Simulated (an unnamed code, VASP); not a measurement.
Be2Pt in VASP and in the unnamed code

File INCAR:

```
SYSTEM = Be2Pt
  PREC = Accurate
  ENCUT = 600
  EDIFF = 1E-7
  ISMEAR = 0
  SIGMA = 0.1
  LREAL = .FALSE.
  LASPH = .TRUE.
  NELM = 120
  ALGO = Normal
  ISIF = 3
  LWAVE = .FALSE.
  LCHARG = .FALSE.
  GGA = PE
  IBRION = 2
  NSW = 100
  EDIFFG = -0.01
  GGA_COMPAT = .FALSE.
  NELMIN = 4
```

Contents of KPOINTS:

```
regular mesh
0
G
  12 12 18
  0 0 0
```

The input POSCAR:

```
Be2Pt
1.0
    3.8716589719      0.0000000000      0.0000000000
    0.0000000000      3.8716589719      0.0000000000
    0.0000000000      0.0000000000      2.6479365696
Be Pt
2 1
Direct
    0.5000000000      0.0000000000      0.0000000000
    0.0000000000      0.5000000000      0.0000000000
    0.0000000000      0.0000000000      0.5000000000
```

Input for the unnamed code:

```yaml
crystal:
  lattice:
    - [3.8716589719, 0.0, 0.0]
    - [0.0, 3.8716589719, 0.0]
    - [0.0, 0.0, 2.6479365696]
  atoms:
    - { symbol: Be, position: [0.5, 0.0, 0.0] }
    - { symbol: Be, position: [0.0, 0.5, 0.0] }
    - { symbol: Pt, position: [0.0, 0.0, 0.5] }
basis:
  ecutwfc: 420
kpoints:
  mp_grid: { grid: [12, 12, 18] }
hamiltonian:
  xc: pbe
scf:
  occupations: { method: gaussian, width: 0.1 }
output:
  forces: true
  stress: true
  eigenvalues: true
relax:
  adjacent_minimum: "off"
  f_tol: 0.01
  max_steps: 80
  cell: { stress_tol: 0.05 }
```

Alike in both runs: task relaxation of cell and atoms; functional PBE; k mesh 12 × 12 × 18; occupations gaussian, width 0.1 eV; no spin polarisation.

|  | VASP | unnamed code |
| --- | --- | --- |
| version | VASP 6.6.1 | unnamed code |
| potentials or method | VASP PAW PBE potentials, release 64 (Be, Pt) | scalar-relativistic, plane waves, PAW |
| plane-wave cutoff (eV) | 600 | 420 |
| valence electrons in the cell | 14 | 22 |

```tsv
	VASP	unnamed code	unnamed code less VASP
gap on the k mesh at the Fermi level, each at its own relaxed structure (eV)	none	none	-
relaxed volume (Å³/atom)	13.24	13.25	+0.009
relaxed length of the cell vector where the two differ most in proportion (Å)	2.646	2.647	+0.0013
```

A gap of «none» marks a metal or a gap that the smearing closes. VASP's potentials hold 14 valence electrons a cell and the unnamed code's 22, so a difference there can come from the potentials and not from the codes.

Neither program's run includes spin-orbit coupling.

Time and hardware:

- unnamed code: 23 s of wall time on 1 thread of an Intel Xeon Platinum 8488C (Sapphire Rapids), started by `dft run input.yaml --threads 1 --pin off --max-ram 2560MiB --backend cpu --events-out ev --progress --plain --runs-dir out`.

Each run was timed once on a host shared with other jobs, which can slow it. The unnamed code's time covers its whole relaxation, of 3 steps. The unnamed code was a development build.
